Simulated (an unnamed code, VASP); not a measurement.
# WC: VASP beside the unnamed code

Contents of INCAR:

```
PREC     = Accurate       # precision mode
ENCUT    = 600            # plane-wave cutoff, eV
EDIFF    = 1E-7           # SCF threshold, eV
ISMEAR   = 0              # smearing method
SIGMA    = 0.2            # smearing width, eV
LREAL    = F              # projectors in reciprocal space
LASPH    = T              # aspherical terms in the spheres
NELM     = 120            # most SCF steps
ALGO     = Normal         # electronic algorithm
ISIF     = 3              # what is computed and relaxed
LWAVE    = F              # write WAVECAR
LCHARG   = F              # write CHGCAR
GGA      = PE             # functional
IBRION   = 2              # ionic algorithm
NSW      = 36             # ionic steps
EDIFFG   = -0.08          # ionic threshold
GGA_COMPAT= F            
NELMIN   = 4
```

KPOINTS

```
regular mesh
0
Gamma
  7 7 5
```

POSCAR

```
WC
1.0
    3.0713376100      0.0000000000      0.0000000000
   -1.5356688100      2.6598564000      0.0000000000
    0.0000000000      0.0000000000      4.2054946700
W C
1 1
Direct
    0.6666666700      0.3333333300      0.6360437600
    0.3333333300      0.6666666700      0.9216599100
```

Input for the unnamed code:

```yaml
crystal:
  lattice:
    - [3.07133761, 0.0, 0.0]
    - [-1.53566881, 2.6598564, 0.0]
    - [0.0, 0.0, 4.20549467]
  atoms:
    - { symbol: W, position: [0.66666667, 0.33333333, 0.63604376] }
    - { symbol: C, position: [0.33333333, 0.66666667, 0.92165991] }
basis:
  ecutwfc: 420
kpoints:
  mp_grid: { grid: [7, 7, 5] }
hamiltonian:
  xc: pbe
scf:
  occupations: { method: gaussian, width: 0.2 }
  lower_state_search: "off"
output:
  forces: true
  stress: true
  eigenvalues: true
relax:
  adjacent_minimum: "off"
  f_tol: 0.08
  max_steps: 16
  cell: { stress_tol: 0.8 }
```

Alike in both runs: task relaxation of cell and atoms; functional PBE; k mesh 7 × 7 × 5; occupations gaussian, width 0.2 eV; no spin polarisation.

```csv
,VASP,unnamed code
version,VASP 6.6.1,unnamed code
potentials or method,"VASP PAW PBE potentials, release 64 (W_sv, C), cutoff 600 eV","scalar-relativistic, plane waves, PAW"
valence electrons in the cell,18,18
```

```csv
,VASP,unnamed code,unnamed code less VASP
"gap on the k mesh at the Fermi level, each at its own relaxed structure (eV)",none,none,-
relaxed volume (Å³/atom),10.55,10.54,-0.011
relaxed cell length with the largest relative difference (Å),2.845,2.843,-0.0012
```

A gap of «none» marks a metal or a gap that the smearing closes.

Neither program's run includes spin-orbit coupling. Noted on VASP's run: the volume moved by over 15 %.

Run times:

|  | VASP | unnamed code |
| --- | --- | --- |
| wall time | not given | 19 s |
| run on | 1 core | 1 thread |
| processor | Intel Xeon Platinum 8488C (Sapphire Rapids) | Arm Neoverse V2 |
| launch command | `mpirun -np 1 vasp_std > vasp.out` | `dft run input.yaml --threads 1 --pin off --max-ram 2560MiB --backend cpu --events-out ev --progress --plain --runs-dir out` |

Each time is that of a single run on a host shared with other jobs, which can slow it. The unnamed code's time covers its whole relaxation, of 12 steps. The unnamed code was a development build. These times show the scale of the cost.
